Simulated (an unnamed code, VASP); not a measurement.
# BeGa2: VASP beside the unnamed code

```
Be Ga
1.0
     4.40381    0.00000    0.00000
    -2.20190    3.81381    0.00000
     0.00000    0.00000    2.77733
Be Ga
1 2
Direct
  0.00000 0.00000 0.00000
  0.33333 0.66667 0.50000
  0.66667 0.33333 0.50000
```

Alike in both runs: task relaxation of cell and atoms; functional PBE; k mesh 12 × 12 × 16; occupations gaussian, width 0.1 eV; no spin polarisation.

|  | VASP | unnamed code |
| --- | --- | --- |
| version | VASP 6.6.1 | unnamed code |
| potentials or method | VASP PAW PBE potentials, release 64 (Be, Ga_d) | scalar-relativistic, plane waves, PAW |
| plane-wave cutoff (eV) | 600 | 420 |
| valence electrons in the cell | 28 | 28 |

The unnamed code gave:

```
gap on the k mesh at the Fermi level, each at its own relaxed structure (eV)  : none
relaxed volume (Å³/atom)                                                      : 15.56
relaxed length of the cell vector where the two differ most in proportion (Å) : 4.547
```

Question: Estimate VASP's values.

Answer: gap on the k mesh at the Fermi level, each at its own relaxed structure (eV): none; relaxed volume (Å³/atom): 15.59; relaxed length of the cell vector where the two differ most in proportion (Å): 4.554.

A gap of «none» marks a metal or a gap that the smearing closes.

How long it took:

- unnamed code: 83 s of wall time on 1 thread of an Arm Neoverse V1, started by `dft run input.yaml --threads 1 --pin off --max-ram 2560MiB --backend cpu --events-out ev --progress --plain --runs-dir out`.

Each run was timed once on a shared host, so it is rough. The unnamed code's time covers its whole relaxation, of 7 steps. The unnamed code was a development build.
